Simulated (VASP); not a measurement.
# CoSi2 (Imm2) in VASP: single point with PBEsol

Aim: the single point of CoSi2 with PBEsol.

Program: VASP 6.6.1. These are calculated values, not measurements. Logs are shortened: lines on timing, memory, paths and dates and some standing lists are left out, and cuts for length are marked.

## 1. The cell of the first run

Symmetry: Imm2, No. 44, orthorhombic system. Conventional cell: a = 3.757 Å, b = 5.313 Å, c = 3.757 Å, α = 90.00°, β = 90.00°, γ = 90.00°. Co (site symmetry mm2) has 8 Si at 2.24 to 2.36 Å within 3.0 Å. Si (site symmetry m) has 4 Co at 2.24 to 2.36 Å and 6 Si at 2.66 Å within 3.0 Å.

## 2. Single point, PBEsol (atoms displaced along a vibrational mode)

Input file INCAR:

```
SYSTEM = CoSi2
  PREC = Accurate
  ENCUT = 520
  EDIFF = 1E-6
  ISMEAR = 0
  SIGMA = 0.15
  LREAL = .FALSE.
  LASPH = .TRUE.
  NELM = 100
  ALGO = Normal
  ISIF = 2
  LWAVE = .FALSE.
  LCHARG = .FALSE.
  GGA = PS
  NBANDS = 16
```

Input file KPOINTS:

```
Automatic mesh
0
G
  16 16 16
  0 0 0
```

Input file POSCAR:

```
CoSi2
1.0
    0.0000000000      2.6562539604      2.6562539604
    2.6562539604      0.0000000000      2.6562539604
    2.6562539604      2.6562539604      0.0000000000
Co Si
1 2
Direct
    0.0000000000      0.0000000000     -0.0095146128
    0.2500000000      0.2500000000      0.2599826691
    0.7500000000      0.7500000000      0.7599826691
```

Potentials or basis: VASP PAW PBE potentials, release 64 (Co, Si).

The run is started by

```bash
$ cat potpaw_PBE.64/Co/POTCAR potpaw_PBE.64/Si/POTCAR > POTCAR
$ mpirun -np 1 vasp_std > vasp.out
```

OUTCAR:

```text
SYSTEM = CoSi2
   PREC = Accurate
   ENCUT = 520
   EDIFF = 1E-6
   ISMEAR = 0
   LREAL = .FALSE.
   LASPH = .TRUE.
   NELM = 100
   ISIF = 2
   GGA = PS

 ion  position               nearest neighbor table
   1  0.000  0.000  0.990-   3 2.24   2 2.24   3 2.30   3 2.30   2 2.30   2 2.30   3 2.36   2 2.36

   2  0.250  0.250  0.260-   1 2.24   1 2.30   1 2.30   1 2.36   3 2.66   3 2.66   3 2.66   3 2.66
                             3 2.66   3 2.66
   3  0.750  0.750  0.760-   1 2.24   1 2.30   1 2.30   1 2.36   2 2.66   2 2.66   2 2.66   2 2.66
                             2 2.66   2 2.66

  LATTYP: Found a face centered cubic cell.
 ALAT       =     5.3125079208

  Lattice vectors:

 A1 = (   0.0000000000,   2.6562539604,   2.6562539604)
 A2 = (   2.6562539604,   0.0000000000,   2.6562539604)
 A3 = (   2.6562539604,   2.6562539604,   0.0000000000)

Analysis of symmetry for initial positions (statically):
=====================================================================
 Subroutine PRICEL returns:
 Original cell was already a primitive cell.

 Routine SETGRP: Setting up the symmetry group for a
 face centered cubic supercell.

 Subroutine GETGRP returns: Found  4 space group operations
 (whereof  4 operations were pure point group operations)
 out of a pool of 48 trial point group operations.

The static configuration has the point symmetry C_2v.

Analysis of symmetry for dynamics (positions and initial velocities):
=====================================================================
 Subroutine PRICEL returns:
 Original cell was already a primitive cell.

 Routine SETGRP: Setting up the symmetry group for a
 face centered cubic supercell.

 Subroutine GETGRP returns: Found  4 space group operations
 (whereof  4 operations were pure point group operations)
 out of a pool of 48 trial point group operations.

The dynamic configuration has the point symmetry C_2v.

 Subroutine INISYM returns: Found  4 space group operations
 (whereof  4 operations are pure point group operations),
 and found     1 'primitive' translations

----------------------------------------------------------------------------------------

                                     Primitive cell

  volume of cell :      37.4834

  direct lattice vectors                    reciprocal lattice vectors
     0.000000000  2.656253960  2.656253960    -0.188235013  0.188235013  0.188235013
     2.656253960  0.000000000  2.656253960     0.188235013 -0.188235013  0.188235013
     2.656253960  2.656253960  0.000000000     0.188235013  0.188235013 -0.188235013

  length of vectors
     3.756510376  3.756510376  3.756510376     0.326032607  0.326032607  0.326032607

  position of ions in fractional coordinates (direct lattice)
     0.000000000  0.000000000  0.990485387
     0.250000000  0.250000000  0.259982669
     0.750000000  0.750000000  0.759982669

  ion indices of the primitive-cell ions
   primitive index   ion index
                 1           1
                 2           2
                 3           3

----------------------------------------------------------------------------------------

 KPOINTS: Automatic mesh

Automatic generation of k-mesh.
 Grid dimensions read from file:
 generate k-points for:   16   16   16

 Generating k-lattice:

  Cartesian coordinates                     Fractional coordinates (reciprocal lattice)
    -0.011764688  0.011764688  0.011764688     0.062500000  0.000000000  0.000000000
     0.011764688 -0.011764688  0.011764688     0.000000000  0.062500000  0.000000000
     0.011764688  0.011764688 -0.011764688     0.000000000  0.000000000  0.062500000

  Length of vectors
     0.020377038  0.020377038  0.020377038

  Shift w.r.t. Gamma in fractional coordinates (k-lattice)
     0.000000000  0.000000000  0.000000000

 Subroutine IBZKPT returns following result:
 ===========================================

 Found    621 irreducible k-points:

 Following reciprocal coordinates:
            Coordinates               Weight
  0.000000  0.000000  0.000000      1.000000
  0.062500  0.000000  0.000000      4.000000
  0.000000  0.000000  0.062500      4.000000
  0.125000  0.000000  0.000000      4.000000
  0.000000  0.000000  0.125000      4.000000
  0.187500  0.000000  0.000000      4.000000
[... 16 lines left out ...]
  0.062500  0.062500 -0.062500      4.000000
  0.187500  0.062500  0.000000      4.000000
 [... further k-points ...]
   k-points           NKPTS =    621   k-points in BZ     NKDIM =    621   number of bands    NBANDS=     16
   number of dos      NEDOS =    301   number of ions     NIONS =      3
   total plane-waves  NPLWV =  21952
   dimension x,y,z NGX =    28 NGY =   28 NGZ =   28
   dimension x,y,z NGXF=    56 NGYF=   56 NGZF=   56
   ions per type =               1   2
   NGX,Y,Z   is equivalent  to a cutoff of  12.39, 12.39, 12.39 a.u.
   NGXF,Y,Z  is equivalent  to a cutoff of  24.78, 24.78, 24.78 a.u.
 SYSTEM =  CoSi2
   PREC   = accura    normal or accurate (medium, high low for compatibility)
   ISTART =      0    job   : 0-new  1-cont  2-samecut
   ICHARG =      2    charge: 1-file 2-atom 10-const
   ISPIN  =      1    spin polarized calculation?
   LNONCOLLINEAR =      F non collinear calculations
   LSORBIT =      F    spin-orbit coupling
   LASPH  =      T    aspherical Exc in radial PAW
   ENCUT  =  520.0 eV  38.22 Ry    6.18 a.u.   6.98  6.98  6.98*2*pi/ulx,y,z
   NELM   =    100;   NELMIN=  2; NELMDL= -5     # of ELM steps
   EDIFF  = 0.1E-05   stopping-criterion for ELM
   LREAL  =      F    real-space projection
   EDIFFG = 0.1E-04   stopping-criterion for IOM
   NSW    =      0    number of steps for IOM
   IBRION =     -1    ionic relax: 0-MD 1-quasi-New 2-CG
   NFREE  =      0    steps in history (QN), initial steepest desc. (CG)
   ISIF   =      2    stress and relaxation
   ISYM   =      2    0-nonsym 1-usesym 2-fastsym
   POTIM  = 0.5000    time-step for ionic-motion
   TEBEG  =    0.0;   TEEND  =   0.0 temperature during run
   PSTRESS=    0.0 pullay stress
   NELECT =      17.0000    total number of electrons
   NUPDOWN=      -1.0000    fix difference up-down
   EMIN   =  10.00;   EMAX   =-10.00  energy-range for DOS
   EFERMI =   0.00;   METHOD = LEGACY
   ISMEAR =     0;   SIGMA  =   0.15  broadening in eV -4-tet -1-fermi 0-gaus
   EFERMI_NEDOS =   21; number of points for ismear=-14 and -15
   IALGO  =     38    algorithm
   IMIX   =      4    mixing-type and parameters
     AMIX     =   0.40;   BMIX     =  1.00
     AMIX_MAG =   1.60;   BMIX_MAG =  1.00
  volume/ion in A,a.u.               =      12.49        84.32
  Fermi-wavevector in a.u.,A,eV,Ry     =   1.257800  2.376897 21.525240  1.582061
  Thomas-Fermi vector in A             =   2.391441
   LORBIT       =      0    0 simple, 1 ext, 2 COOP (PROOUT), +10 PAW based schemes
   GGA     = PS    functional components
   LHFCALC =     F    Hartree Fock is set to
   AEXX    =    0.0000 exact exchange contribution
   IVDW    =     0    specifies the selected vdW correction
   LEPSILON=     F    determine dielectric tensor
   LRPA    =     F    only Hartree local field effects (RPA)
 non-spin polarized calculation
 Gauss-broadening in eV      SIGMA  =   0.15
  energy-cutoff  :      520.00
  volume of cell :       37.48
 maximum number of plane-waves:      1036
   NGX = 13   NGY = 13   NGZ = 13

 number of electron      17.0000000 magnetization

 Free energy of the ion-electron system (eV)
  ---------------------------------------------------
  ext. energy  EPLUGINS =         0.00000000
  ---------------------------------------------------
  free energy    TOTEN  =       -20.95330069 eV

  energy without entropy =      -20.94207588  energy(sigma->0) =      -20.94768828

 E-fermi :  10.3200     XC(G=0): -11.9670

 val. band max:       10.3181289545   @ k =   0.1250   0.1250   0.5000
 cond. band min:      10.3290220742   @ k =   0.1250   0.0000  -0.3750
 fundamental gap:      0.0108931197
 Fermi energy:        10.3199899491

 k-point     1 :       0.0000    0.0000    0.0000
  band No.  band energies     occupation
      1      -2.9798      2.00000
      2       6.1303      2.00000
      3       6.1362      2.00000
      4       6.1398      2.00000
      5       8.3324      2.00000
      6       8.3355      2.00000
[... 8 lines left out ...]
     15      16.1026      0.00000
     16      16.1087      0.00000

 k-point     2 :       0.0625    0.0000    0.0000
  band No.  band energies     occupation
      1      -2.9193      2.00000
      2       5.9920      2.00000
      3       6.1540      2.00000
      4       6.1603      2.00000
      5       8.3132      2.00000
      6       8.3165      2.00000
[... 8 lines left out ...]
     15      15.8711      0.00000
     16      16.0324      0.00000

 k-point     3 :       0.0000    0.0000    0.0625
  band No.  band energies     occupation
      1      -2.9193      2.00000
      2       5.9897      2.00000
      3       6.1579      2.00000
      4       6.1591      2.00000
      5       8.3132      2.00000
      6       8.3164      2.00000
[... 8 lines left out ...]
     15      15.8658      0.00000
     16      16.0118      0.00000

 k-point     4 :       0.1250    0.0000    0.0000
  band No.  band energies     occupation
      1      -2.7383      2.00000
      2       5.5893      2.00000
      3       6.2160      2.00000
      4       6.2221      2.00000
      5       8.2644      2.00000
      6       8.2680      2.00000
[... 8 lines left out ...]
     15      15.7656      0.00000
     16      16.1018      0.00000

 k-point     5 :       0.0000    0.0000    0.1250
  band No.  band energies     occupation
      1      -2.7382      2.00000
      2       5.5880      2.00000
      3       6.2201      2.00000
      4       6.2210      2.00000
      5       8.2644      2.00000
      6       8.2679      2.00000
[... 8 lines left out ...]
     15      15.7142      0.00000
     16      16.1308      0.00000

 k-point     6 :       0.1875    0.0000    0.0000
  band No.  band energies     occupation
      1      -2.4387      2.00000
      2       4.9836      2.00000
      3       6.3087      2.00000
      4       6.3144      2.00000
      5       8.2105      2.00000
      6       8.2143      2.00000
[... 8 lines left out ...]
     15      16.1950      0.00000
     16      17.0622      0.00000
[... 267 lines left out ...]
 k-point    21 :       0.0000    0.1250    0.0625
  band No.  band energies     occupation
      1      -2.7582      2.00000
      2       5.7071      2.00000
      3       6.1652      2.00000
      4       6.1955      2.00000
      5       8.1673      2.00000
      6       8.3598      2.00000
[... 8 lines left out ...]
     15      16.0917      0.00000
     16      16.1879      0.00000

 k-point    22 :       0.0625    0.0000    0.1250
  band No.  band energies     occupation
      1      -2.7582      2.00000
      2       5.7054      2.00000
      3       6.1656      2.00000
      4       6.1982      2.00000
      5       8.1671      2.00000
      6       8.3598      2.00000
[... 8 lines left out ...]
     15      16.0933      0.00000
     16      16.2057      0.00000

 k-point    23 :       0.0625    0.0625   -0.0625
  band No.  band energies     occupation
      1      -2.7582      2.00000
      2       5.7088      2.00000
      3       6.1649      2.00000
      4       6.1953      2.00000
      5       8.1646      2.00000
      6       8.3623      2.00000
[... 8 lines left out ...]
     15      16.0765      0.00000
     16      16.1862      0.00000

 k-point    24 :       0.1875    0.0625    0.0000
  band No.  band energies     occupation
      1      -2.4982      2.00000
      2       5.1871      2.00000
      3       6.2223      2.00000
      4       6.3008      2.00000
      5       8.0588      2.00000
      6       8.3497      2.00000
[... 8 lines left out ...]
     15      16.6250      0.00000
     16      17.0339      0.00000

 [... further k-points ...]

------------------------ aborting loop because EDIFF is reached ----------------------------------------

  FORCE on cell =-STRESS in cart. coord.  units (eV):
  Direction    XX          YY          ZZ          XY          YZ          ZX
  --------------------------------------------------------------------------------------
  -------------------------------------------------------------------------------------
  Total        0.1037334      0.1037334      0.1357587      0.1186363      0.0000000      0.0000000
  in kB        4.4339452      4.4339452      5.8028266      5.0709515      0.0000000      0.0000000
  external PRESSURE =       4.8902390 kB  Pullay stress =       0.0000000 kB

 VOLUME and BASIS-vectors are now :
 -----------------------------------------------------------------------------
  energy-cutoff  :      520.00
  volume of cell :       37.48
      direct lattice vectors                 reciprocal lattice vectors
     0.000000000  2.656253960  2.656253960    -0.188235013  0.188235013  0.188235013
     2.656253960  0.000000000  2.656253960     0.188235013 -0.188235013  0.188235013
     2.656253960  2.656253960  0.000000000     0.188235013  0.188235013 -0.188235013

 POSITION                                       TOTAL-FORCE (eV/Angst)
 -----------------------------------------------------------------------------------
      2.63098      2.63098      0.00000         0.658411      0.658411      0.000000
      1.35464      1.35464      1.32813        -0.329206     -0.329206      0.061146
      4.01090      4.01090      3.98438        -0.329206     -0.329206     -0.061146
 -----------------------------------------------------------------------------------
    total drift:                                0.000096      0.000096     -0.000001

  FREE ENERGIE OF THE ION-ELECTRON SYSTEM (eV)
  ---------------------------------------------------
  free  energy   TOTEN  =       -20.9533006905 eV

  energy  without entropy=      -20.9420758775  energy(sigma->0) =      -20.94768828
```

Wall time 2.2 min (1 thread of Intel Xeon 6975P-C (Granite Rapids), shared host); peak memory 0.45 GiB.

What came out:

| Property | Result |
| --- | --- |
| Free energy | -20.9533 eV |
| Pressure | 0.5 GPa |
| Largest force | 0.931 eV/Å |
| Band gap on the k mesh | zero (an odd number of electrons rules out a gap without spin polarisation) |

Forces on the atoms (eV/Å):
```
Co   0.658  0.658  0.000
Si  -0.329 -0.329  0.061
Si  -0.329 -0.329 -0.061
```

Stress tensor (GPa, compression positive):
```
0.44 0.51 0.00
0.51 0.44 0.00
0.00 0.00 0.58
```

Levels at points of the mesh, in eV from the Fermi level:
| k point | band 7 | band 8 | band 9 | band 10 | band 11 | band 12 |
| --- | --- | --- | --- | --- | --- | --- |
| (0.00, 0.00, 0.00) | 1.02 | 3.31 | 3.31 | 3.44 | 3.54 | 3.67 |
| (0.50, 0.00, 0.00) | -1.71 | -0.45 | -0.43 | 2.65 | 3.51 | 3.59 |
| (0.00, 0.00, 0.50) | -1.69 | -0.46 | -0.44 | 2.71 | 3.51 | 3.54 |
| (0.50, 0.50, 0.00) | -2.03 | -1.98 | -1.38 | 1.69 | 2.89 | 8.62 |
| (0.00, 0.50, 0.50) | -2.02 | -1.98 | -1.39 | 1.68 | 2.89 | 8.63 |

Caveat: the cell differs from its parent crystal (atoms displaced along a vibrational mode); the PAW data sets were made with another functional, which shifts forces and pressure a little; the run has no spin polarisation. Spin polarisation is off, so any magnetic state and its effect on volume and gap are missing.
